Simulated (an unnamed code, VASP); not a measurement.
# Zr6GeRu: VASP beside the unnamed code

```
Zr Ge Ru
1.0
     6.06853    0.00000    0.00000
    -3.03426    5.25550    0.00000
     0.00000    0.00000    5.11584
Zr Ge Ru
6 1 1
Direct
  0.99114 0.49557 0.50000
  0.50443 0.49557 0.50000
  0.50443 0.00886 0.50000
  0.67831 0.83916 0.00000
  0.16084 0.83916 0.00000
  0.16084 0.32169 0.00000
  0.66667 0.33333 0.00000
  0.00000 0.00000 0.50000
```

Change from the starting cell: species swapped into the GdHoAl6 type (P-6m2, No. 187).

Alike in both runs: functional PBE; k mesh 6 × 6 × 6; occupations gaussian, width 0.1 eV; no spin polarisation.

The unnamed code relaxed the structure, and its values are those at the end. VASP's run is a single point on that final structure, the one shown.

|  | VASP | unnamed code |
| --- | --- | --- |
| version | VASP 6.6.1 | unnamed code |
| potentials or method | VASP PAW PBE potentials, release 64 (Zr_sv, Ge_d, Ru_pv) | scalar-relativistic, plane waves, PAW |
| plane-wave cutoff (eV) | 620 | 420 |
| valence electrons in the cell | 100 | 102 |

```tsv
	VASP	unnamed code	unnamed code less VASP
gap on the k mesh at the Fermi level (eV)	none	none	-
pressure (GPa)	0.0	0.0	-0.06
```

A gap of «none» marks a metal or a gap that the smearing closes. VASP's potentials hold 100 valence electrons a cell and the unnamed code's 102, so a difference there can come from the potentials and not from the codes.

Time and hardware:

- unnamed code: 164 s of wall time on 1 thread of an Intel Xeon at 2.7 GHz, started by `dft run input.yaml --threads 1 --pin off --max-ram 2560MiB --backend cpu --events-out ev --progress --plain --runs-dir out`.

Each run was timed once on a shared host, so it is rough. The unnamed code's time covers its whole relaxation, of 7 steps. The unnamed code was a development build. These times show the scale of the cost.
